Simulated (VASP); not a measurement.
# LiNbO3 (R-3) in VASP: a series of runs

LiNbO3 is run at these levels: LDA; tasks: single point.

Everything below comes from runs of VASP 6.6.1. Logs are shortened: lines on timing, memory, paths and dates and some standing lists are left out, and cuts for length are marked.

**1. The cell of the first run**

Symmetry: R-3, No. 148, trigonal system. Conventional cell: a = 5.557 Å, b = 5.557 Å, c = 12.751 Å, α = 90.00°, β = 90.00°, γ = 120.00°. Within 2.9 Å of Li (site symmetry 3) lie 6 O at 2.20 to 2.21 Å and 1 Nb at 2.71 Å. Within 2.6 Å of Nb (site symmetry 3) lie 6 O at 1.98 to 2.12 Å. O (site symmetry 1) has 2 Nb at 1.98 to 2.12 Å and 2 Li at 2.20 to 2.21 Å and 1 O at 2.49 Å within 2.6 Å.

**2. Single point, LDA (strain +0.080 along x and y, -0.080 along z)**

INCAR

```
  PREC = Accurate
  ENCUT = 520
  EDIFF = 1E-6
  ISMEAR = 0
  SIGMA = 0.05
  LREAL = F
  LASPH = T
  NELM = 60
  ALGO = Normal
  ISIF = 2
  LWAVE = F
  LCHARG = F
  NBANDS = 45
```

KPOINTS

```
Automatic mesh
0
Gamma
  6 6 6
```

POSCAR

```
LiNbO3
1.0
    2.7786684624      1.6042649847      4.2502102272
   -2.7786684624      1.6042649847      4.2502102272
    0.0000000000     -3.2085299695      4.2502102272
Li Nb O
2 2 6
Direct
    0.3567148015      0.3567148015      0.3567148015
    0.6432851985      0.6432851985      0.6432851985
    0.1441166009      0.1441166009      0.1441166009
    0.8558833991      0.8558833991      0.8558833991
    0.5602157306      0.9564037440      0.2200140673
    0.2200140673      0.5602157306      0.9564037440
    0.9564037440      0.2200140673      0.5602157306
    0.4397842694      0.0435962560      0.7799859327
    0.7799859327      0.4397842694      0.0435962560
    0.0435962560      0.7799859327      0.4397842694
```

Potentials or basis: VASP PAW LDA potentials, release 64 (Li_sv, Nb_sv, O).

Run with:

```bash
$ cat potpaw_LDA.64/Li_sv/POTCAR potpaw_LDA.64/Nb_sv/POTCAR potpaw_LDA.64/O/POTCAR > POTCAR
$ mpirun -np 1 vasp_std > vasp.out
```

OUTCAR:

```text
PREC = Accurate
   ENCUT = 520
   EDIFF = 1E-6
   ISMEAR = 0
   LREAL = F
   LASPH = T
   NELM = 60
   ISIF = 2

 ion  position               nearest neighbor table
   1  0.357  0.357  0.357-   7 2.20   6 2.20   5 2.20   9 2.21   8 2.21  10 2.21   3 2.71
   2  0.643  0.643  0.643-  10 2.20   9 2.20   8 2.20   6 2.21   5 2.21   7 2.21   4 2.71
   3  0.144  0.144  0.144-  10 1.98   8 1.98   9 1.98   6 2.12   7 2.12   5 2.12   1 2.71
   4  0.856  0.856  0.856-   7 1.98   5 1.98   6 1.98   9 2.12  10 2.12   8 2.12   2 2.71
   5  0.560  0.956  0.220-   4 1.98   3 2.12   1 2.20   2 2.21
   6  0.220  0.560  0.956-   4 1.98   3 2.12   1 2.20   2 2.21
   7  0.956  0.220  0.560-   4 1.98   3 2.12   1 2.20   2 2.21
   8  0.440  0.044  0.780-   3 1.98   4 2.12   2 2.20   1 2.21
   9  0.780  0.440  0.044-   3 1.98   4 2.12   2 2.20   1 2.21
  10  0.044  0.780  0.440-   3 1.98   4 2.12   2 2.20   1 2.21

  LATTYP: Found a trigonal (rhomboedric) cell.
 ALAT       =     5.3253123421
 COS(alpha) =     0.4554806857

  Lattice vectors:

 A1 = (   2.7786684624,   1.6042649847,   4.2502102272)
 A2 = (  -2.7786684624,   1.6042649847,   4.2502102272)
 A3 = (   0.0000000000,  -3.2085299695,   4.2502102272)

Analysis of symmetry for initial positions (statically):
=====================================================================
 Subroutine PRICEL returns:
 Original cell was already a primitive cell.

 Routine SETGRP: Setting up the symmetry group for a
 trigonal (rhombohedral) supercell.

 Subroutine GETGRP returns: Found  6 space group operations
 (whereof  6 operations were pure point group operations)
 out of a pool of 12 trial point group operations.

The static configuration has the point symmetry S_6 .

Analysis of symmetry for dynamics (positions and initial velocities):
=====================================================================
 Subroutine PRICEL returns:
 Original cell was already a primitive cell.

 Routine SETGRP: Setting up the symmetry group for a
 trigonal (rhombohedral) supercell.

 Subroutine GETGRP returns: Found  6 space group operations
 (whereof  6 operations were pure point group operations)
 out of a pool of 12 trial point group operations.

The dynamic configuration has the point symmetry S_6 .

 Subroutine INISYM returns: Found  6 space group operations
 (whereof  6 operations are pure point group operations),
 and found     1 'primitive' translations

----------------------------------------------------------------------------------------
[... 113 lines left out ...]
   IBRION =     -1    ionic relax: 0-MD 1-quasi-New 2-CG
   NFREE  =      0    steps in history (QN), initial steepest desc. (CG)
   ISIF   =      2    stress and relaxation
   ISYM   =      2    0-nonsym 1-usesym 2-fastsym
   POTIM  = 0.5000    time-step for ionic-motion
   TEBEG  =    0.0;   TEEND  =   0.0 temperature during run
   PSTRESS=    0.0 pullay stress
   NELECT =      68.0000    total number of electrons
   NUPDOWN=      -1.0000    fix difference up-down
   EMIN   =  10.00;   EMAX   =-10.00  energy-range for DOS
   EFERMI =   0.00;   METHOD = LEGACY
   ISMEAR =     0;   SIGMA  =   0.05  broadening in eV -4-tet -1-fermi 0-gaus
   EFERMI_NEDOS =   21; number of points for ismear=-14 and -15
   IALGO  =     38    algorithm
   IMIX   =      4    mixing-type and parameters
     AMIX     =   0.40;   BMIX     =  1.00
     AMIX_MAG =   1.60;   BMIX_MAG =  1.00
  volume/ion in A,a.u.               =      11.37        76.71
  Fermi-wavevector in a.u.,A,eV,Ry     =   1.379388  2.606665 25.887941  1.902710
  Thomas-Fermi vector in A             =   2.504362
   LORBIT       =      0    0 simple, 1 ext, 2 COOP (PROOUT), +10 PAW based schemes
   GGA     = CA    functional components
   LHFCALC =     F    Hartree Fock is set to
   AEXX    =    0.0000 exact exchange contribution
   IVDW    =     0    specifies the selected vdW correction
   LEPSILON=     F    determine dielectric tensor
   LRPA    =     F    only Hartree local field effects (RPA)
 non-spin polarized calculation
 Gauss-broadening in eV      SIGMA  =   0.05
  energy-cutoff  :      520.00
  volume of cell :      113.68
 maximum number of plane-waves:      3094
   NGX = 19   NGY = 19   NGZ = 19

 number of electron      68.0000009 magnetization

 Free energy of the ion-electron system (eV)
  ---------------------------------------------------
  ext. energy  EPLUGINS =         0.00000000
  ---------------------------------------------------
  free energy    TOTEN  =       -85.41837173 eV

  energy without entropy =      -85.41837173  energy(sigma->0) =      -85.41837173

 E-fermi :   3.4482     XC(G=0): -10.9866

 val. band max:        3.1012604976   @ k =   0.0000   0.0000   0.0000
 cond. band min:       5.2244096172   @ k =   0.5000   0.5000   0.5000
 fundamental gap:      2.1231491196
 Fermi energy:         3.4482349202

 k-point     1 :       0.0000    0.0000    0.0000
  band No.  band energies     occupation
      1     -51.5071      2.00000
      2     -51.4620      2.00000
      3     -38.8723      2.00000
      4     -38.8655      2.00000
      5     -27.9089      2.00000
      6     -27.9089      2.00000
[... 1141 lines left out ...]
     44      10.8427      0.00000
     45      11.3245      0.00000

 [... further k-points ...]
[... 5 lines left out ...]
  --------------------------------------------------------------------------------------
  -------------------------------------------------------------------------------------
  Total      -20.7579404    -20.7579404      3.2059371      0.0000000     -0.0000000     -0.0000000
  in kB     -292.5636353   -292.5636353     45.1846670      0.0000004     -0.0000000     -0.0000000
  external PRESSURE =    -179.9808679 kB  Pullay stress =       0.0000000 kB

 VOLUME and BASIS-vectors are now :
 -----------------------------------------------------------------------------
  energy-cutoff  :      520.00
  volume of cell :      113.68
      direct lattice vectors                 reciprocal lattice vectors
     2.778668462  1.604264985  4.250210227     0.179942302  0.103889737  0.078427493
    -2.778668462  1.604264985  4.250210227    -0.179942302  0.103889737  0.078427493
     0.000000000 -3.208529969  4.250210227     0.000000000 -0.207779473  0.078427493

 POSITION                                       TOTAL-FORCE (eV/Angst)
 -----------------------------------------------------------------------------------
      0.00000     -0.00000      4.54834        -0.000000     -0.000000      0.504949
      0.00000     -0.00000      8.20229        -0.000000      0.000000     -0.504949
      0.00000     -0.00000      1.83758        -0.000000      0.000000     -0.386176
      0.00000     -0.00000     10.91305        -0.000000     -0.000000      0.386176
     -1.10088      1.72714      7.38106         0.067802      0.956568     -0.283827
     -0.94531     -1.81695      7.38106        -0.862313     -0.419566     -0.283827
      2.04618      0.08982      7.38106         0.794511     -0.537002     -0.283827
      1.10088     -1.72714      5.36957        -0.067802     -0.956568      0.283827
      0.94531      1.81695      5.36957         0.862313      0.419566      0.283827
     -2.04618     -0.08982      5.36957        -0.794511      0.537002      0.283827
 -----------------------------------------------------------------------------------
    total drift:                                0.000000     -0.000000      0.000000

  FREE ENERGIE OF THE ION-ELECTRON SYSTEM (eV)
  ---------------------------------------------------
  free  energy   TOTEN  =       -85.4183717285 eV

  energy  without entropy=      -85.4183717285  energy(sigma->0) =      -85.41837173
```

OSZICAR:

```text
N       E                     dE             d eps       ncg     rms          rms(c)
DAV:   1     0.755549885966E+03    0.75555E+03   -0.36056E+04  3600   0.158E+03
DAV:   2    -0.281272409205E+02   -0.78368E+03   -0.75651E+03  4777   0.580E+02
DAV:   3    -0.991472543878E+02   -0.71020E+02   -0.70513E+02  5856   0.156E+02
DAV:   4    -0.104228477082E+03   -0.50812E+01   -0.50650E+01  6624   0.346E+01
DAV:   5    -0.104595211186E+03   -0.36673E+00   -0.36660E+00  5408   0.740E+00    0.256E+01
DAV:   6    -0.863797525818E+02    0.18215E+02   -0.85209E+01  5104   0.536E+01    0.111E+01
DAV:   7    -0.856321671481E+02    0.74759E+00   -0.11578E+01  5968   0.210E+01    0.509E+00
DAV:   8    -0.854745219320E+02    0.15765E+00   -0.12354E+00  5864   0.803E+00    0.245E+00
DAV:   9    -0.854210493123E+02    0.53473E-01   -0.31621E-01  5416   0.434E+00    0.104E+00
DAV:  10    -0.854190654888E+02    0.19838E-02   -0.51217E-02  5512   0.167E+00    0.220E-01
DAV:  11    -0.854183490847E+02    0.71640E-03   -0.45829E-03  5800   0.511E-01    0.556E-02
DAV:  12    -0.854183934552E+02   -0.44371E-04   -0.46298E-04  5824   0.157E-01    0.361E-02
DAV:  13    -0.854183710701E+02    0.22385E-04   -0.12000E-04  5907   0.649E-02    0.151E-02
DAV:  14    -0.854183744779E+02   -0.34077E-05   -0.20392E-05  5552   0.331E-02    0.957E-03
DAV:  15    -0.854183716494E+02    0.28285E-05   -0.43208E-06  4014   0.210E-02    0.194E-03
DAV:  16    -0.854183717285E+02   -0.79123E-07   -0.84053E-07  2475   0.646E-03
   1 F= -.85418372E+02 E0= -.85418372E+02  d E =-.159162E-24
```

Run time: 6.1 min. Hardware: 1 thread of AMD EPYC 7R13, shared host; peak memory 0.27 GiB.

Results:

| Quantity | Value |
| --- | --- |
| Free energy | -85.4184 eV |
| Largest force | 1.000 eV/Å |
| Band gap on the k mesh | 2.12 eV, indirect (least direct gap 2.65 eV) |

Forces in eV/Å, atoms in the order of the input:
```
Li   0.000  0.000  0.505
Li   0.000  0.000 -0.505
Nb   0.000  0.000 -0.386
Nb   0.000  0.000  0.386
O    0.068  0.957 -0.284
O   -0.862 -0.420 -0.284
O    0.795 -0.537 -0.284
O   -0.068 -0.957  0.284
O    0.862  0.420  0.284
O   -0.795  0.537  0.284
```

Levels at points of the mesh, in eV from the valence-band top:
```tsv
k point	band 31	band 32	band 33	band 34	band 35	band 36	band 37	band 38
(0.00, 0.00, 0.00)	-0.78	-0.43	-0.43	0.00	2.95	3.05	3.67	3.67
(0.50, 0.00, 0.00)	-0.60	-0.59	-0.38	-0.24	2.84	2.93	3.43	3.75
(0.50, 0.50, 0.00)	-0.83	-0.65	-0.34	-0.26	2.61	3.27	3.29	3.86
(0.50, 0.50, 0.50)	-0.83	-0.72	-0.69	-0.69	2.12	3.69	3.69	3.88
```

Caveat: the cell differs from its parent crystal (strain +0.080 along x and y, -0.080 along z); the cutoff is under 1.25 times the usual one of these potentials, so pressure, stress and relaxed cells hold a basis-set (Pulay) error; forces of over 1 eV/Å act on the atoms, so gaps and moduli don't describe the material at rest.

(Part 1 of 2 ends here.)
